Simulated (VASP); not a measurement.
# AlCo (Pm-3m) in VASP: notebook

The runs below take AlCo through relaxation of cell and atoms, single point, with LDA.

Everything below comes from runs of VASP 6.6.1. Logs are shortened: lines on timing, memory, paths and dates and some standing lists are left out, and cuts for length are marked.

## (1) The cell of the first run

Symmetry: Pm-3m, No. 221, cubic system. Conventional cell: a = 2.820 Å, b = 2.820 Å, c = 2.820 Å, α = 90.00°, β = 90.00°, γ = 90.00°. Within 3.2 Å of Co (site symmetry m-3m) lie 8 Al at 2.44 Å and 6 Co at 2.82 Å. Al (site symmetry m-3m) has 8 Co at 2.44 Å and 6 Al at 2.82 Å within 3.2 Å.

## (2) Relaxation of cell and atoms, LDA

INCAR

```
SYSTEM = AlCo
PREC = Accurate ; ENCUT = 600
EDIFF = 1E-7 ; ISMEAR = 0
SIGMA = 0.1 ; LREAL = .False.
LASPH = .True. ; NELM = 120
ALGO = Normal ; ISIF = 3
LWAVE = .False. ; LCHARG = .False.
IBRION = 2 ; NSW = 100
EDIFFG = -0.002 ; GGA_COMPAT = .False.
NELMIN = 4
```

KPOINTS

```
regular mesh
0
Gamma
  14 14 14
  0 0 0
```

POSCAR

```
AlCo
1.0
    2.8200000000      0.0000000000      0.0000000000
    0.0000000000      2.8200000000      0.0000000000
    0.0000000000      0.0000000000      2.8200000000
Co Al
1 1
Direct
    0.0000000000      0.0000000000      0.0000000000
    0.5000000000      0.5000000000      0.5000000000
```

Potentials or basis: VASP PAW LDA potentials, release 64 (Co, Al).

On the command line:

```bash
> cat potpaw_LDA.64/Co/POTCAR potpaw_LDA.64/Al/POTCAR > POTCAR
> mpirun -np 1 vasp_std > vasp.out
```

OUTCAR:

```text
SYSTEM = AlCo
   PREC = Accurate
   ENCUT = 600
   EDIFF = 1E-7
   ISMEAR = 0
   LREAL = .False.
   LASPH = .True.
   NELM = 120
   ISIF = 3
   IBRION = 2
   NSW = 100
   EDIFFG = -0.002
   NELMIN = 4

 ion  position               nearest neighbor table
   1  0.000  0.000  0.000-   2 2.44   2 2.44   2 2.44   2 2.44   2 2.44   2 2.44   2 2.44   2 2.44

   2  0.500  0.500  0.500-   1 2.44   1 2.44   1 2.44   1 2.44   1 2.44   1 2.44   1 2.44   1 2.44

  LATTYP: Found a simple cubic cell.
 ALAT       =     2.8200000000

  Lattice vectors:

 A1 = (   2.8200000000,   0.0000000000,   0.0000000000)
 A2 = (   0.0000000000,   2.8200000000,   0.0000000000)
 A3 = (   0.0000000000,   0.0000000000,   2.8200000000)

Analysis of symmetry for initial positions (statically):
=====================================================================
 Subroutine PRICEL returns:
 Original cell was already a primitive cell.

 Routine SETGRP: Setting up the symmetry group for a
 simple cubic supercell.

 Subroutine GETGRP returns: Found 48 space group operations
 (whereof 48 operations were pure point group operations)
 out of a pool of 48 trial point group operations.

The static configuration has the point symmetry O_h .

Analysis of symmetry for dynamics (positions and initial velocities):
=====================================================================
 Subroutine PRICEL returns:
 Original cell was already a primitive cell.

 Routine SETGRP: Setting up the symmetry group for a
 simple cubic supercell.

 Subroutine GETGRP returns: Found 48 space group operations
 (whereof 48 operations were pure point group operations)
 out of a pool of 48 trial point group operations.

The dynamic configuration has the point symmetry O_h .

 Subroutine INISYM returns: Found 48 space group operations
 (whereof 48 operations are pure point group operations),
 and found     1 'primitive' translations

----------------------------------------------------------------------------------------

                                     Primitive cell

  volume of cell :      22.4258

  direct lattice vectors                    reciprocal lattice vectors
     2.820000000  0.000000000  0.000000000     0.354609929  0.000000000  0.000000000
     0.000000000  2.820000000  0.000000000     0.000000000  0.354609929  0.000000000
     0.000000000  0.000000000  2.820000000     0.000000000  0.000000000  0.354609929

  length of vectors
     2.820000000  2.820000000  2.820000000     0.354609929  0.354609929  0.354609929

  position of ions in fractional coordinates (direct lattice)
     0.000000000  0.000000000  0.000000000
     0.500000000  0.500000000  0.500000000

  ion indices of the primitive-cell ions
   primitive index   ion index
                 1           1
                 2           2

----------------------------------------------------------------------------------------

 KPOINTS: regular mesh

Automatic generation of k-mesh.
 Grid dimensions read from file:
 generate k-points for:   14   14   14

 Generating k-lattice:

  Cartesian coordinates                     Fractional coordinates (reciprocal lattice)
     0.025329281  0.000000000  0.000000000     0.071428571  0.000000000  0.000000000
     0.000000000  0.025329281  0.000000000     0.000000000  0.071428571  0.000000000
     0.000000000  0.000000000  0.025329281     0.000000000  0.000000000  0.071428571

  Length of vectors
     0.025329281  0.025329281  0.025329281

  Shift w.r.t. Gamma in fractional coordinates (k-lattice)
     0.000000000  0.000000000  0.000000000

 Subroutine IBZKPT returns following result:
 ===========================================

 Found    120 irreducible k-points:

 Following reciprocal coordinates:
            Coordinates               Weight
  0.000000  0.000000  0.000000      1.000000
  0.071429  0.000000  0.000000      6.000000
  0.142857  0.000000  0.000000      6.000000
  0.214286  0.000000  0.000000      6.000000
  0.285714  0.000000  0.000000      6.000000
  0.357143  0.000000  0.000000      6.000000
[... 16 lines left out ...]
  0.285714  0.214286  0.000000     24.000000
  0.357143  0.214286  0.000000     24.000000
 [... further k-points ...]
   k-points           NKPTS =    120   k-points in BZ     NKDIM =    120   number of bands    NBANDS=     10
   number of dos      NEDOS =    301   number of ions     NIONS =      2
   total plane-waves  NPLWV =  13824
   dimension x,y,z NGX =    24 NGY =   24 NGZ =   24
   dimension x,y,z NGXF=    48 NGYF=   48 NGZF=   48
   ions per type =               1   1
   NGX,Y,Z   is equivalent  to a cutoff of  14.15, 14.15, 14.15 a.u.
   NGXF,Y,Z  is equivalent  to a cutoff of  28.30, 28.30, 28.30 a.u.
 SYSTEM =  AlCo
   PREC   = accura    normal or accurate (medium, high low for compatibility)
   ISTART =      0    job   : 0-new  1-cont  2-samecut
   ICHARG =      2    charge: 1-file 2-atom 10-const
   ISPIN  =      1    spin polarized calculation?
   LNONCOLLINEAR =      F non collinear calculations
   LSORBIT =      F    spin-orbit coupling
   LASPH  =      T    aspherical Exc in radial PAW
   ENCUT  =  600.0 eV  44.10 Ry    6.64 a.u.   5.63  5.63  5.63*2*pi/ulx,y,z
   NELM   =    120;   NELMIN=  4; NELMDL= -5     # of ELM steps
   EDIFF  = 0.1E-06   stopping-criterion for ELM
   LREAL  =      F    real-space projection
   EDIFFG = -.2E-02   stopping-criterion for IOM
   NSW    =    100    number of steps for IOM
   IBRION =      2    ionic relax: 0-MD 1-quasi-New 2-CG
   NFREE  =      1    steps in history (QN), initial steepest desc. (CG)
   ISIF   =      3    stress and relaxation
   ISYM   =      2    0-nonsym 1-usesym 2-fastsym
   POTIM  = 0.5000    time-step for ionic-motion
   TEBEG  =    0.0;   TEEND  =   0.0 temperature during run
   PSTRESS=    0.0 pullay stress
   NELECT =      12.0000    total number of electrons
   NUPDOWN=      -1.0000    fix difference up-down
   EMIN   =  10.00;   EMAX   =-10.00  energy-range for DOS
   EFERMI =   0.00;   METHOD = LEGACY
   ISMEAR =     0;   SIGMA  =   0.10  broadening in eV -4-tet -1-fermi 0-gaus
   EFERMI_NEDOS =   21; number of points for ismear=-14 and -15
   IALGO  =     38    algorithm
   IMIX   =      4    mixing-type and parameters
     AMIX     =   0.40;   BMIX     =  1.00
     AMIX_MAG =   1.60;   BMIX_MAG =  1.00
  volume/ion in A,a.u.               =      11.21        75.67
  Fermi-wavevector in a.u.,A,eV,Ry     =   1.329085  2.511607 24.034247  1.766467
  Thomas-Fermi vector in A             =   2.458274
   LORBIT       =      0    0 simple, 1 ext, 2 COOP (PROOUT), +10 PAW based schemes
   GGA     = CA    functional components
   LHFCALC =     F    Hartree Fock is set to
   AEXX    =    0.0000 exact exchange contribution
   IVDW    =     0    specifies the selected vdW correction
   LEPSILON=     F    determine dielectric tensor
   LRPA    =     F    only Hartree local field effects (RPA)
 conjugate gradient relaxation of ions
 non-spin polarized calculation
 Gauss-broadening in eV      SIGMA  =   0.10
  energy-cutoff  :      600.00
  volume of cell :       22.43
 maximum number of plane-waves:       768
 NGX is ok and might be reduce to    24

--------------------------------------- Ionic step        1  -------------------------------------------

 number of electron      11.9999996 magnetization

 Free energy of the ion-electron system (eV)
  ---------------------------------------------------
  ext. energy  EPLUGINS =         0.00000000
  ---------------------------------------------------
  free energy    TOTEN  =       -13.70235315 eV

  energy without entropy =      -13.69927480  energy(sigma->0) =      -13.70081398

------------------------ aborting loop because EDIFF is reached ----------------------------------------

  FORCE on cell =-STRESS in cart. coord.  units (eV):
  Direction    XX          YY          ZZ          XY          YZ          ZX
  --------------------------------------------------------------------------------------
  -------------------------------------------------------------------------------------
  Total       -0.7347754     -0.7347754     -0.7347754      0.0000000     -0.0000000      0.0000000
  in kB      -52.4949913    -52.4949913    -52.4949913      0.0000000     -0.0000000      0.0000000
  external PRESSURE =     -52.4949913 kB  Pullay stress =       0.0000000 kB

 VOLUME and BASIS-vectors are now :
 -----------------------------------------------------------------------------
  energy-cutoff  :      600.00
  volume of cell :       22.43
      direct lattice vectors                 reciprocal lattice vectors
     2.820000000  0.000000000  0.000000000     0.354609929  0.000000000  0.000000000
     0.000000000  2.820000000  0.000000000     0.000000000  0.354609929  0.000000000
     0.000000000  0.000000000  2.820000000     0.000000000  0.000000000  0.354609929
[... 37 lines left out ...]
 POSITION                                       TOTAL-FORCE (eV/Angst)
 -----------------------------------------------------------------------------------
      0.00000      0.00000      0.00000        -0.000000     -0.000000      0.000000
      1.38501      1.38501      1.38501         0.000000      0.000000      0.000000
 -----------------------------------------------------------------------------------
    total drift:                                0.000000      0.000000      0.000000

  FREE ENERGIE OF THE ION-ELECTRON SYSTEM (eV)
  ---------------------------------------------------
  free  energy   TOTEN  =       -13.7018158135 eV

  energy  without entropy=      -13.6990616685  energy(sigma->0) =      -13.70043874

--------------------------------------- Ionic step        3  -------------------------------------------

 number of electron      12.0000001 magnetization

 Free energy of the ion-electron system (eV)
  ---------------------------------------------------
  ext. energy  EPLUGINS =         0.00000000
  ---------------------------------------------------
  free energy    TOTEN  =       -13.71228650 eV

  energy without entropy =      -13.70938629  energy(sigma->0) =      -13.71083640

 E-fermi :  11.1045     XC(G=0): -12.7997

 val. band max:       11.0894419688   @ k =   0.5000   0.3571   0.0714
 cond. band min:      11.1715846466   @ k =   0.5000   0.2857   0.0000
 fundamental gap:      0.0821426778
 Fermi energy:        11.1044769515

 k-point     1 :       0.0000    0.0000    0.0000
  band No.  band energies     occupation
      1      -0.3082      2.00000
      2       7.8409      2.00000
      3       7.8409      2.00000
      4      10.2207      2.00000
      5      10.2207      2.00000
      6      10.2207      2.00000
      7      17.3412      0.00000
      8      17.3412      0.00000
      9      17.3412      0.00000
     10      20.1645      0.00000

 k-point     2 :       0.0714    0.0000    0.0000
  band No.  band energies     occupation
      1      -0.2074      2.00000
      2       7.8350      2.00000
      3       7.8697      2.00000
      4      10.1639      2.00000
      5      10.1639      2.00000
      6      10.2268      2.00000
      7      16.3970      0.00000
      8      17.4822      0.00000
      9      17.4822      0.00000
     10      20.1452      0.00000
[... 274 lines left out ...]
 k-point    24 :       0.3571    0.2143    0.0000
  band No.  band energies     occupation
      1       2.9012      2.00000
      2       6.8421      2.00000
      3       8.3616      2.00000
      4       9.1121      2.00000
      5       9.5009      2.00000
      6       9.9554      2.00000
      7      11.8206      0.00000
      8      15.8515      0.00000
      9      19.8073      0.00000
     10      21.3362      0.00000

 [... further k-points ...]

------------------------ aborting loop because EDIFF is reached ----------------------------------------

  FORCE on cell =-STRESS in cart. coord.  units (eV):
  Direction    XX          YY          ZZ          XY          YZ          ZX
  --------------------------------------------------------------------------------------
  -------------------------------------------------------------------------------------
  Total       -0.0033266     -0.0033266     -0.0033266      0.0000000     -0.0000000      0.0000000
  in kB       -0.2440786     -0.2440786     -0.2440786      0.0000000     -0.0000000      0.0000000
  external PRESSURE =      -0.2440786 kB  Pullay stress =       0.0000000 kB

 VOLUME and BASIS-vectors are now :
 -----------------------------------------------------------------------------
  energy-cutoff  :      600.00
  volume of cell :       21.84
      direct lattice vectors                 reciprocal lattice vectors
     2.795088147  0.000000000  0.000000000     0.357770470 -0.000000000  0.000000000
     0.000000000  2.795088147  0.000000000    -0.000000000  0.357770470  0.000000000
    -0.000000000 -0.000000000  2.795088147    -0.000000000 -0.000000000  0.357770470

 POSITION                                       TOTAL-FORCE (eV/Angst)
 -----------------------------------------------------------------------------------
      0.00000      0.00000      0.00000        -0.000000     -0.000000      0.000000
      1.39754      1.39754      1.39754         0.000000      0.000000     -0.000000
 -----------------------------------------------------------------------------------
    total drift:                                0.000000      0.000000      0.000000

  FREE ENERGIE OF THE ION-ELECTRON SYSTEM (eV)
  ---------------------------------------------------
  free  energy   TOTEN  =       -13.7122864976 eV

  energy  without entropy=      -13.7093862943  energy(sigma->0) =      -13.71083640

 reached required accuracy - stopping structural energy minimisation
```

It took 54 s on 1 thread of Intel Xeon 8481C, shared host; peak memory 0.17 GiB.

What came out:

- Free energy: -13.7123 eV
- Relaxed volume: 10.92 Å³/atom
- Relaxed cell: a = 2.795 Å, b = 2.795 Å, c = 2.795 Å, α = 90.00°, β = 90.00°, γ = 90.00°
- Space group after relaxing (to 0.1 Å): Pm-3m (No. 221)
- Energy gained by relaxing: 5.0 meV/atom
- Ionic steps: 3
- Pressure after relaxing: 0.0 GPa
- Band gap on the k mesh: zero (bands 6 and 7 overlap by 2.72 eV)

Step by step:
| step | energy change (eV) | largest force (eV/Å) | pressure (GPa) | volume (Å³) |
| --- | --- | --- | --- | --- |
| 1 | 0.0000 | 0.0000 | -5.25 | 22.43 |
| 2 | 0.0005 | 0.0000 | 5.92 | 21.25 |
| 3 | -0.0099 | 0.0000 | -0.02 | 21.84 |

Final structure:
```cif
data_structure
_symmetry_space_group_name_H-M 'P 1'
_symmetry_Int_Tables_number 1
_cell_length_a 2.7951
_cell_length_b 2.7951
_cell_length_c 2.7951
_cell_angle_alpha 90.000
_cell_angle_beta 90.000
_cell_angle_gamma 90.000
_cell_volume 21.84
loop_
_atom_site_label
_atom_site_type_symbol
_atom_site_fract_x
_atom_site_fract_y
_atom_site_fract_z
_atom_site_occupancy
Co1 Co 0.00000 0.00000 0.00000 1
Al1 Al 0.50000 0.50000 0.50000 1
```

Levels at points of the mesh, in eV from the Fermi level:
| k point | band 2 | band 3 | band 4 | band 5 | band 6 | band 7 | band 8 | band 9 | band 10 |
| --- | --- | --- | --- | --- | --- | --- | --- | --- | --- |
| (0.00, 0.00, 0.00) | -3.26 | -3.26 | -0.88 | -0.88 | -0.88 | 6.24 | 6.24 | 6.24 | 9.06 |
| (0.50, 0.00, 0.00) | -6.89 | -2.63 | -1.83 | -1.83 | -0.76 | 0.17 | 8.55 | 10.91 | 10.91 |
| (0.50, 0.50, 0.00) | -3.32 | -2.74 | -2.74 | -1.62 | -1.62 | -0.30 | 2.59 | 3.85 | 13.29 |
| (0.50, 0.50, 0.50) | -4.19 | -4.19 | -0.26 | -0.26 | 2.43 | 2.43 | 2.43 | 4.57 | 5.72 |

Caveat: the run has no spin polarisation. Spin polarisation is off, so any magnetic state and its effect on volume and gap are missing.

## (3) Single point, LDA

This run uses another cell than the first one, of 10.90 Å³/atom.

INCAR

```
SYSTEM = AlCo
PREC     = Accurate       ! precision mode
ENCUT    = 600            ! plane-wave cutoff, eV
EDIFF    = 1E-6           ! SCF threshold, eV
ISMEAR   = 0              ! smearing method
SIGMA    = 0.1            ! smearing width, eV
LREAL    = .False.        ! projectors in reciprocal space
LASPH    = .True.         ! aspherical terms in the spheres
NELM     = 120            ! most SCF steps
ALGO     = Normal         ! electronic algorithm
ISIF     = 2              ! what is computed and relaxed
LWAVE    = .False.        ! write WAVECAR
LCHARG   = .False.        ! write CHGCAR
NBANDS   = 13             ! bands
GGA_COMPAT= .False.
```

KPOINTS is that of step 2.

POSCAR

```
AlCo
1.0
    2.7935613710      0.0000000000      0.0000000000
    0.0000000000      2.7935613710      0.0000000000
    0.0000000000      0.0000000000      2.7935613710
Co Al
1 1
Direct
    0.0000000000      0.0000000000      0.0000000000
    0.5000000000      0.5000000000      0.5000000000
```

Potentials or basis: VASP PAW LDA potentials, release 64 (Co, Al).

On the command line:

```bash
> cat potpaw_LDA.64/Co/POTCAR potpaw_LDA.64/Al/POTCAR > POTCAR
> mpirun -np 1 vasp_std > vasp.out
```

It took 10 s on 1 thread of Intel Xeon 8481C, shared host; peak memory 0.16 GiB.

It converged, with:

- Free energy: -13.7120 eV
- Pressure: 0.3 GPa
- Band gap on the k mesh: zero (bands 6 and 7 overlap by 2.72 eV)

Levels at points of the mesh, in eV from the Fermi level:
```csv
k point,band 3,band 4,band 5,band 6,band 7,band 8,band 9,band 10
"(0.00, 0.00, 0.00)",-3.27,-0.89,-0.89,-0.89,6.25,6.25,6.25,9.07
"(0.50, 0.00, 0.00)",-2.64,-1.84,-1.84,-0.76,0.17,8.55,10.92,10.92
"(0.50, 0.50, 0.00)",-2.74,-2.74,-1.62,-1.62,-0.30,2.59,3.86,13.31
"(0.50, 0.50, 0.50)",-4.20,-0.26,-0.26,2.43,2.43,2.43,4.59,5.73
```

Caveat: the run has no spin polarisation. Spin polarisation is off, so any magnetic state and its effect on volume and gap are missing.

The gap in the log of VASP goes by the Fermi energy; the results here count the filled bands.